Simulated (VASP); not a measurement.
# YI2 (P1) in VASP: single point with r2SCAN

Aim: the single point of YI2 with r2SCAN.

All numbers are computed with VASP 6.6.1; they aren't measurements. Logs are shortened: lines on timing, memory, paths and dates and some standing lists are left out, and cuts for length are marked.

### Step 1. The cell of the first run

The typed cell holds 3 atoms: a = 4.534 Å, b = 4.492 Å, c = 7.138 Å, α = 90.90°, β = 90.40°, γ = 59.94°.

### Step 2. Single point, r2SCAN

The input, POSCAR:

```
YI2
1.0
    2.2755510000      3.9216450000     -0.0161640000
   -2.2331060000      3.8971390000     -0.0355050000
    0.0300480000     -0.0463450000      7.1373740000
Y I
1 2
Direct
    0.0301620000      0.9926410000      0.0134280000
    0.3819690000      0.2536240000      0.2468870000
    0.6033240000      0.6625010000      0.7413790000
```

The input, INCAR.step1:

```
SYSTEM = YI2
PREC = Accurate ; ENCUT = 550
ISMEAR = -1 ; SIGMA = 0.1
LREAL = .False. ; LASPH = .True.
NELM = 120 ; NBANDS = 20
GGA = PE ; ALGO = Normal
EDIFF = 1E-5 ; LWAVE = .True.
LCHARG = .False. ; GGA_COMPAT = .False.
```

The input, INCAR.step2:

```
SYSTEM = YI2
PREC = Accurate ; ENCUT = 550
EDIFF = 1E-6 ; ISMEAR = -1
SIGMA = 0.1 ; LREAL = .False.
LASPH = .True. ; NELM = 120
ALGO = Normal ; ISIF = 2
LWAVE = .False. ; LCHARG = .False.
METAGGA = R2SCAN ; LMIXTAU = .True.
NBANDS = 20 ; ISTART = 1
GGA_COMPAT = .False.
```

The input, KPOINTS:

```
Automatic mesh
0
Gamma
  5 5 3
  0 0 0
```

Potentials or basis: VASP PAW PBE potentials, release 64 (Y_sv, I).

Launch:

```sh
> cat potpaw_PBE.64/Y_sv/POTCAR potpaw_PBE.64/I/POTCAR > POTCAR
> cp INCAR.step1 INCAR
> mpirun -np 1 vasp_std > vasp.out
> cp INCAR.step2 INCAR
> mpirun -np 1 vasp_std > vasp.out
```

OUTCAR:

```text
SYSTEM = YI2
   PREC = Accurate
   ENCUT = 550
   EDIFF = 1E-6
   ISMEAR = -1
   LREAL = .False.
   LASPH = .True.
   NELM = 120
   ISIF = 2
   METAGGA = R2SCAN
   ISTART = 1

 ion  position               nearest neighbor table
   1  0.030  0.993  0.013-   2 2.91   3 2.97   2 3.06   3 3.30   2 3.34   3 3.53
   2  0.382  0.254  0.247-   1 2.91   1 3.06   1 3.34
   3  0.603  0.663  0.741-   1 2.97   1 3.30   1 3.53

  LATTYP: Found a triclinic cell.
 ALAT       =     4.4917385718
 B/A-ratio  =     1.0094218889
 C/A-ratio  =     1.5890478928
 COS(alpha) =     0.0070681558
 COS(beta)  =     0.0156307847
 COS(gamma) =     0.5009485806

  Lattice vectors:

 A1 = (  -2.2331060000,   3.8971390000,  -0.0355050000)
 A2 = (   2.2755510000,   3.9216450000,  -0.0161640000)
 A3 = (  -0.0300480000,   0.0463450000,  -7.1373740000)

Analysis of symmetry for initial positions (statically):
=====================================================================
 Subroutine PRICEL returns:
 Original cell was already a primitive cell.

 Routine SETGRP: Setting up the symmetry group for a
 triclinic supercell.

 Subroutine GETGRP returns: Found  1 space group operations
 (whereof  1 operations were pure point group operations)
 out of a pool of  2 trial point group operations.

The static configuration has the point symmetry C_1 .

Analysis of symmetry for dynamics (positions and initial velocities):
=====================================================================
 Subroutine PRICEL returns:
 Original cell was already a primitive cell.

 Routine SETGRP: Setting up the symmetry group for a
 triclinic supercell.

 Subroutine GETGRP returns: Found  1 space group operations
 (whereof  1 operations were pure point group operations)
 out of a pool of  2 trial point group operations.

The dynamic configuration has the point symmetry C_1 .

 Subroutine INISYM returns: Found  1 space group operations
 (whereof  1 operations are pure point group operations),
 and found     1 'primitive' translations

----------------------------------------------------------------------------------------

                                     Primitive cell

  volume of cell :     125.7927

  direct lattice vectors                    reciprocal lattice vectors
     2.275551000  3.921645000 -0.016164000     0.221107367  0.126696109 -0.000108177
    -2.233106000  3.897139000 -0.035505000    -0.222504943  0.129116745  0.001775127
     0.030048000 -0.046345000  7.137374000    -0.000606113  0.000929222  0.140116138

  length of vectors
     4.534059234  4.491738572  7.137587713     0.254834031  0.257260052  0.140120530

  position of ions in fractional coordinates (direct lattice)
     0.030162000  0.992641000  0.013428000
     0.381969000  0.253624000  0.246887000
     0.603324000  0.662501000  0.741379000

  ion indices of the primitive-cell ions
   primitive index   ion index
                 1           1
                 2           2
                 3           3

----------------------------------------------------------------------------------------

 KPOINTS: Automatic mesh

Automatic generation of k-mesh.
 Grid dimensions read from file:
 generate k-points for:    5    5    3

 Generating k-lattice:

  Cartesian coordinates                     Fractional coordinates (reciprocal lattice)
     0.044221473  0.025339222 -0.000021635     0.200000000  0.000000000 -0.000000000
    -0.044500989  0.025823349  0.000355025    -0.000000000  0.200000000  0.000000000
    -0.000202038  0.000309741  0.046705379    -0.000000000  0.000000000  0.333333333

  Length of vectors
     0.050966806  0.051452010  0.046706843

  Shift w.r.t. Gamma in fractional coordinates (k-lattice)
     0.000000000  0.000000000  0.000000000

 Subroutine IBZKPT returns following result:
 ===========================================

 Found     38 irreducible k-points:

 Following reciprocal coordinates:
            Coordinates               Weight
  0.000000  0.000000  0.000000      1.000000
  0.200000 -0.000000  0.000000      2.000000
  0.400000 -0.000000  0.000000      2.000000
  0.000000  0.200000  0.000000      2.000000
  0.200000  0.200000  0.000000      2.000000
  0.400000  0.200000  0.000000      2.000000
[... 16 lines left out ...]
 -0.200000  0.200000  0.333333      2.000000
  0.000000  0.400000  0.333333      2.000000
 [... further k-points ...]
   k-points           NKPTS =     38   k-points in BZ     NKDIM =     38   number of bands    NBANDS=     20
   number of dos      NEDOS =    301   number of ions     NIONS =      3
   total plane-waves  NPLWV =  72576
   dimension x,y,z NGX =    36 NGY =   36 NGZ =   56
   dimension x,y,z NGXF=    72 NGYF=   72 NGZF=  112
   ions per type =               1   2
   NGX,Y,Z   is equivalent  to a cutoff of  13.20, 13.32, 13.04 a.u.
   NGXF,Y,Z  is equivalent  to a cutoff of  26.40, 26.65, 26.09 a.u.
 SYSTEM =  YI2
   PREC   = accura    normal or accurate (medium, high low for compatibility)
   ISTART =      1    job   : 0-new  1-cont  2-samecut
   ICHARG =      0    charge: 1-file 2-atom 10-const
   ISPIN  =      1    spin polarized calculation?
   LNONCOLLINEAR =      F non collinear calculations
   LSORBIT =      F    spin-orbit coupling
   LASPH  =      T    aspherical Exc in radial PAW
   ENCUT  =  550.0 eV  40.42 Ry    6.36 a.u.   8.67  8.59 13.65*2*pi/ulx,y,z
   NELM   =    120;   NELMIN=  2; NELMDL=  0     # of ELM steps
   EDIFF  = 0.1E-05   stopping-criterion for ELM
   LREAL  =      F    real-space projection
   EDIFFG = 0.1E-04   stopping-criterion for IOM
   NSW    =      0    number of steps for IOM
   IBRION =     -1    ionic relax: 0-MD 1-quasi-New 2-CG
   NFREE  =      0    steps in history (QN), initial steepest desc. (CG)
   ISIF   =      2    stress and relaxation
   ISYM   =      2    0-nonsym 1-usesym 2-fastsym
   POTIM  = 0.5000    time-step for ionic-motion
   TEBEG  =    0.0;   TEEND  =   0.0 temperature during run
   PSTRESS=    0.0 pullay stress
   NELECT =      25.0000    total number of electrons
   NUPDOWN=      -1.0000    fix difference up-down
   EMIN   =  10.00;   EMAX   =-10.00  energy-range for DOS
   EFERMI =   0.00;   METHOD = LEGACY
   ISMEAR =    -1;   SIGMA  =   0.10  broadening in eV -4-tet -1-fermi 0-gaus
   EFERMI_NEDOS =   21; number of points for ismear=-14 and -15
   IALGO  =     38    algorithm
   IMIX   =      4    mixing-type and parameters
     AMIX     =   0.40;   BMIX     =  1.00
     AMIX_MAG =   1.60;   BMIX_MAG =  1.00
  volume/ion in A,a.u.               =      41.93       282.96
  Fermi-wavevector in a.u.,A,eV,Ry     =   0.955366  1.805380 12.418361  0.912724
  Thomas-Fermi vector in A             =   2.084197
   LORBIT       =      0    0 simple, 1 ext, 2 COOP (PROOUT), +10 PAW based schemes
   METAGGA = R2SCAN    functional components
   LHFCALC =     F    Hartree Fock is set to
   AEXX    =    0.0000 exact exchange contribution
   IVDW    =     0    specifies the selected vdW correction
   LEPSILON=     F    determine dielectric tensor
   LRPA    =     F    only Hartree local field effects (RPA)
 non-spin polarized calculation
  energy-cutoff  :      550.00
  volume of cell :      125.79
 maximum number of plane-waves:      3704
   NGX = 17   NGY = 17   NGZ = 27

 number of electron      25.0000000 magnetization

 Free energy of the ion-electron system (eV)
  ---------------------------------------------------
  ext. energy  EPLUGINS =         0.00000000
  ---------------------------------------------------
  free energy    TOTEN  =       -73.15953127 eV

  energy without entropy =      -73.06461569  energy(sigma->0) =      -73.11207348

 E-fermi :   4.7391     XC(G=0):  -8.3698

 val. band max:        4.7302219760   @ k =   0.2000   0.2000   0.3333
 cond. band min:       4.7479821705   @ k =  -0.4000   0.2000   0.3333
 fundamental gap:      0.0177601944
 Fermi energy:         4.7391459255

 k-point     1 :       0.0000    0.0000    0.0000
  band No.  band energies     occupation
      1     -41.4549      2.00000
      2     -20.8301      2.00000
      3     -20.8193      2.00000
      4     -20.7580      2.00000
      5     -10.9871      2.00000
      6     -10.3272      2.00000
[... 12 lines left out ...]
     19       7.2408      0.00000
     20       9.5815      0.00000

 k-point     2 :       0.2000   -0.0000    0.0000
  band No.  band energies     occupation
      1     -41.4541      2.00000
      2     -20.8408      2.00000
      3     -20.8235      2.00000
      4     -20.7643      2.00000
      5     -10.8677      2.00000
      6     -10.3161      2.00000
[... 12 lines left out ...]
     19       8.2298      0.00000
     20       9.1110      0.00000

 k-point     3 :       0.4000   -0.0000    0.0000
  band No.  band energies     occupation
      1     -41.4528      2.00000
      2     -20.8748      2.00000
      3     -20.8177      2.00000
      4     -20.7698      2.00000
      5     -10.6881      2.00000
      6     -10.2704      2.00000
[... 12 lines left out ...]
     19       7.9393      0.00000
     20       9.3518      0.00000

 k-point     4 :       0.0000    0.2000    0.0000
  band No.  band energies     occupation
      1     -41.4542      2.00000
      2     -20.8319      2.00000
      3     -20.8235      2.00000
      4     -20.7708      2.00000
      5     -10.8763      2.00000
      6     -10.3046      2.00000
[... 12 lines left out ...]
     19       8.3424      0.00000
     20       9.0620      0.00000

 k-point     5 :       0.2000    0.2000    0.0000
  band No.  band energies     occupation
      1     -41.4541      2.00000
      2     -20.8430      2.00000
      3     -20.8226      2.00000
      4     -20.7625      2.00000
      5     -10.8699      2.00000
      6     -10.3119      2.00000
[... 12 lines left out ...]
     19       8.0883      0.00000
     20       9.3356      0.00000

 k-point     6 :       0.4000    0.2000    0.0000
  band No.  band energies     occupation
      1     -41.4530      2.00000
      2     -20.8704      2.00000
      3     -20.8173      2.00000
      4     -20.7684      2.00000
      5     -10.7196      2.00000
      6     -10.2824      2.00000
[... 12 lines left out ...]
     19       8.6741      0.00000
     20       9.0550      0.00000

 k-point     7 :      -0.4000    0.2000    0.0000
  band No.  band energies     occupation
      1     -41.4524      2.00000
      2     -20.8751      2.00000
      3     -20.8221      2.00000
      4     -20.7741      2.00000
      5     -10.6439      2.00000
      6     -10.2395      2.00000
[... 12 lines left out ...]
     19       8.5733      0.00000
     20       9.3811      0.00000
[... 277 lines left out ...]
 k-point    20 :       0.2000    0.2000    0.3333
  band No.  band energies     occupation
      1     -41.4541      2.00000
      2     -20.8430      2.00000
      3     -20.8227      2.00000
      4     -20.7625      2.00000
      5     -10.8269      2.00000
      6     -10.3638      2.00000
[... 12 lines left out ...]
     19       7.8900      0.00000
     20       9.3844      0.00000

 k-point    21 :       0.4000    0.2000    0.3333
  band No.  band energies     occupation
      1     -41.4530      2.00000
      2     -20.8704      2.00000
      3     -20.8174      2.00000
      4     -20.7684      2.00000
      5     -10.7099      2.00000
      6     -10.2938      2.00000
[... 12 lines left out ...]
     19       8.5416      0.00000
     20       9.3050      0.00000

 k-point    22 :      -0.4000    0.2000    0.3333
  band No.  band energies     occupation
      1     -41.4524      2.00000
      2     -20.8751      2.00000
      3     -20.8222      2.00000
      4     -20.7741      2.00000
      5     -10.6453      2.00000
      6     -10.2385      2.00000
[... 12 lines left out ...]
     19       8.5257      0.00000
     20       8.9617      0.00000

 k-point    23 :      -0.2000    0.2000    0.3333
  band No.  band energies     occupation
      1     -41.4531      2.00000
      2     -20.8488      2.00000
      3     -20.8284      2.00000
      4     -20.7759      2.00000
      5     -10.7053      2.00000
      6     -10.2991      2.00000
[... 12 lines left out ...]
     19       8.5577      0.00000
     20       8.9993      0.00000

 k-point    24 :       0.0000    0.4000    0.3333
  band No.  band energies     occupation
      1     -41.4529      2.00000
      2     -20.8448      2.00000
      3     -20.8306      2.00000
      4     -20.7807      2.00000
      5     -10.6862      2.00000
      6     -10.2678      2.00000
[... 12 lines left out ...]
     19       7.8262      0.00000
     20       8.7856      0.00000

 [... further k-points ...]

------------------------ aborting loop because EDIFF is reached ----------------------------------------

  FORCE on cell =-STRESS in cart. coord.  units (eV):
  Direction    XX          YY          ZZ          XY          YZ          ZX
  --------------------------------------------------------------------------------------
  -------------------------------------------------------------------------------------
  Total       -2.0908945     -1.0353240      0.4434095      0.9275985      0.4782362     -1.7578523
  in kB      -26.6309870    -13.1865576      5.6475510     11.8144952      6.0911260    -22.3891461
  external PRESSURE =     -11.3899979 kB  Pullay stress =       0.0000000 kB

 VOLUME and BASIS-vectors are now :
 -----------------------------------------------------------------------------
  energy-cutoff  :      550.00
  volume of cell :      125.79
      direct lattice vectors                 reciprocal lattice vectors
     2.275551000  3.921645000 -0.016164000     0.221107367  0.126696109 -0.000108177
    -2.233106000  3.897139000 -0.035505000    -0.222504943  0.129116745  0.001775127
     0.030048000 -0.046345000  7.137374000    -0.000606113  0.000929222  0.140116138

 POSITION                                       TOTAL-FORCE (eV/Angst)
 -----------------------------------------------------------------------------------
     -2.14763      3.98612      0.06011        -0.200435     -1.106991     -0.678734
      0.31024      2.47491      1.74695        -0.411422      0.711882      0.460168
     -0.08426      4.91352      5.25822         0.611857      0.395108      0.218566
 -----------------------------------------------------------------------------------
    total drift:                                0.000031     -0.000071     -0.000063

  FREE ENERGIE OF THE ION-ELECTRON SYSTEM (eV)
  ---------------------------------------------------
  free  energy   TOTEN  =       -73.1595312671 eV

  energy  without entropy=      -73.0646156948  energy(sigma->0) =      -73.11207348
```

It took 5.7 min on 1 thread of Intel Xeon 8481C, shared host; peak memory 0.35 GiB.

Results:

* Free energy: -73.1595 eV
* Pressure: -1.1 GPa
* Largest force: 1.314 eV/Å
* Band gap on the k mesh: zero (an odd number of electrons rules out a gap without spin polarisation)

Forces on the atoms (eV/Å):
```
Y   -0.200 -1.107 -0.679
I   -0.411  0.712  0.460
I    0.612  0.395  0.219
```

Stress tensor (GPa, compression positive):
```
-2.66  1.18 -2.24
 1.18 -1.32  0.61
-2.24  0.61  0.56
```

Caveat: the PAW data sets were made with another functional, which shifts forces and pressure a little; spin-orbit coupling is left out, which moves the levels of the heavy elements; an odd number of electrons without spin polarisation forces a metal; a magnetic or distorted state may lie lower.
